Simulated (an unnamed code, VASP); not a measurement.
**HfC2: VASP beside the unnamed code**

```xyz
3
Lattice="0.0000 3.0095 3.0095 3.0095 0.0000 3.0095 3.0095 3.0095 0.0000" Properties=species:S:1:pos:R:3 pbc="T T T"
Hf    3.0095    3.0095    3.0095
C     4.5142    4.5142    4.5142
C     1.5047    1.5047    1.5047
```

Alike in both runs: task relaxation of cell and atoms; functional PBE; k mesh 6 × 6 × 6; occupations gaussian, width 0.1 eV; no spin polarisation.

|  | VASP | unnamed code |
| --- | --- | --- |
| version | VASP 6.6.1 | unnamed code |
| potentials or method | VASP PAW PBE potentials, release 64 (Hf_pv, C), cutoff 600 eV | scalar-relativistic, plane waves, PAW |
| valence electrons in the cell | 18 | 34 |

|  | VASP | unnamed code | unnamed code less VASP |
| --- | --- | --- | --- |
| gap on the k mesh at the Fermi level, each at its own relaxed structure (eV) | none | none | - |
| relaxed volume (Å³/atom) | 12.50 | 12.52 | +0.027 |
| relaxed cell length with the largest relative difference (Å) | 3.757 | 3.760 | +0.0027 |

A gap of «none» marks a metal or a gap that the smearing closes. VASP's potentials hold 18 valence electrons a cell and the unnamed code's 34, so a difference there can come from the potentials and not from the codes.

Spin-orbit coupling is off throughout. Noted on VASP's run: the volume moved by over 15 %.

Cost of the runs:

|  | VASP | unnamed code |
| --- | --- | --- |
| wall time | not given | 19 s |
| run on | 1 core | 1 thread |
| processor | Intel Xeon Platinum 8559C (Emerald Rapids) | Intel Xeon at 2.5 GHz (Skylake/Cascade Lake) |
| launch command | `mpirun -np 1 vasp_std > vasp.out` | `dft run input.yaml --threads 1 --pin off --max-ram 2560MiB --backend cpu --events-out ev --progress --plain --runs-dir out` |

Each time is that of a single run on a shared host, so it is rough. The unnamed code's time covers its whole relaxation, of 6 steps. The unnamed code was a development build. These times show the scale of the cost.
